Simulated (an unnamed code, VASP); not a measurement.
## Two plane-wave programs on Be2SbP3

```
Be Sb P
1.0
     2.52926   -3.89685    0.00000
     2.52926    3.89685    0.00000
     0.00000    0.00000    4.94477
Be Sb P
2 1 3
Direct
  0.30065 0.69935 0.00000
  0.69935 0.30065 0.00000
  0.00000 0.00000 0.50000
  0.65220 0.34780 0.50000
  0.34780 0.65220 0.50000
  0.00000 0.00000 0.00000
```

Alike in both runs: functional PBE; k mesh 10 × 10 × 8; occupations gaussian, width 0.1 eV; no spin polarisation.

The unnamed code relaxed the structure, and its values are those at the end. VASP's run is a single point on that final structure, the one shown.

|  | VASP | unnamed code |
| --- | --- | --- |
| version | VASP 6.6.1 | unnamed code |
| potentials or method | VASP PAW PBE potentials, release 64 (Be, Sb, P) | scalar-relativistic, plane waves, PAW |
| plane-wave cutoff (eV) | 520 | 420 |
| valence electrons in the cell | 24 | 34 |

|  | VASP | unnamed code | unnamed code less VASP |
| --- | --- | --- | --- |
| gap on the k mesh at the Fermi level (eV) | none | none | - |
| pressure (GPa) | 0.0 | 0.0 | -0.02 |
| rms of the force components (eV/Å) | 0.008 | 0.001 | -0.0078 |

A gap of «none» marks a metal or a gap that the smearing closes. VASP's potentials hold 24 valence electrons a cell and the unnamed code's 34, so a difference there can come from the potentials and not from the codes.

Spin-orbit coupling is off throughout.

How long it took:

- unnamed code: 70 s of wall time on 1 thread of an Intel Xeon 6975P-C (Granite Rapids), started by `dft run input.yaml --threads 1 --pin off --max-ram 2560MiB --backend cpu --events-out ev --progress --plain --runs-dir out`.

Each run was timed once on a host shared with other jobs, which can slow it. The unnamed code's time covers its whole relaxation, of 7 steps. The unnamed code was a development build.
